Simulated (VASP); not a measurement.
Here is a VASP 6.6.1 calculation.

The input INCAR:

```
PREC     = Accurate       # precision mode
ENCUT    = 600            # plane-wave cutoff, eV
EDIFF    = 1E-7           # SCF threshold, eV
ISMEAR   = 0              # smearing method
SIGMA    = 0.2            # smearing width, eV
LREAL    = False          # projectors in reciprocal space
LASPH    = True           # aspherical terms in the spheres
NELM     = 120            # most SCF steps
ALGO     = Normal         # electronic algorithm
ISIF     = 3              # what is computed and relaxed
LWAVE    = False          # write WAVECAR
LCHARG   = False          # write CHGCAR
GGA      = PE             # functional
IBRION   = 2              # ionic algorithm
NSW      = 36             # ionic steps
EDIFFG   = -0.08          # ionic threshold
GGA_COMPAT= False        
NELMIN   = 4
```

The input KPOINTS:

```
regular mesh
0
Gamma
  4 4 4
```

File POSCAR:

```
Si7N
1.0
   -3.1024913300      3.1024913300      3.1024913300
    3.1024913300     -3.1024913300      3.1024913300
    3.1024913300      3.1024913300     -3.1024913300
Si N
7 1
Direct
    0.0000000000      0.5000000000      0.5000000000
    0.5000000000      0.5000000000      0.0000000000
    0.5000000000      0.0000000000      0.5000000000
    0.0000000000      0.0000000000      0.5000000000
    0.0000000000      0.5000000000      0.0000000000
    0.5000000000      0.0000000000      0.0000000000
    0.5000000000      0.5000000000      0.5000000000
    0.0000000000      0.0000000000      0.0000000000
```

Potentials or basis: VASP PAW PBE potentials, release 64 (Si, N).

Launch:

```bash
$ cat potpaw_PBE.64/Si/POTCAR potpaw_PBE.64/N/POTCAR > POTCAR
$ mpirun -np 1 vasp_std > vasp.out
```

Task: Estimate the relaxed volume.

Result: 13.50 Å³/atom.

Task: What does it give for the space group after relaxing (to 0.1 Å)?

Result: Im-3m (No. 229).

Task: What does it give for the band gap on the k mesh?

Result: Zero (an odd number of electrons rules out a gap without spin polarisation).

Task: Predict the relaxed cell.

Result: a = 5.197 Å, b = 5.197 Å, c = 5.197 Å, α = 109.47°, β = 109.47°, γ = 109.47°.

Final structure:
```
Si N
1.0
    -3.00026    3.00026    3.00026
     3.00026   -3.00026    3.00026
     3.00026    3.00026   -3.00026
Si N
7 1
Cartesian
  3.0003 0.0000 0.0000
  0.0000 0.0000 3.0003
  0.0000 3.0003 0.0000
  1.5001 1.5001 -1.5001
  1.5001 -1.5001 1.5001
  -1.5001 1.5001 1.5001
  1.5001 1.5001 1.5001
  0.0000 0.0000 0.0000
```

Caveat: an odd number of electrons without spin polarisation forces a metal; a magnetic or distorted state may lie lower.

The PBE cell relaxation behind this (8 atoms in its input) took 65 s (wall time) on one MPI rank of Intel Xeon (Emerald Rapids). The host was shared with other jobs.
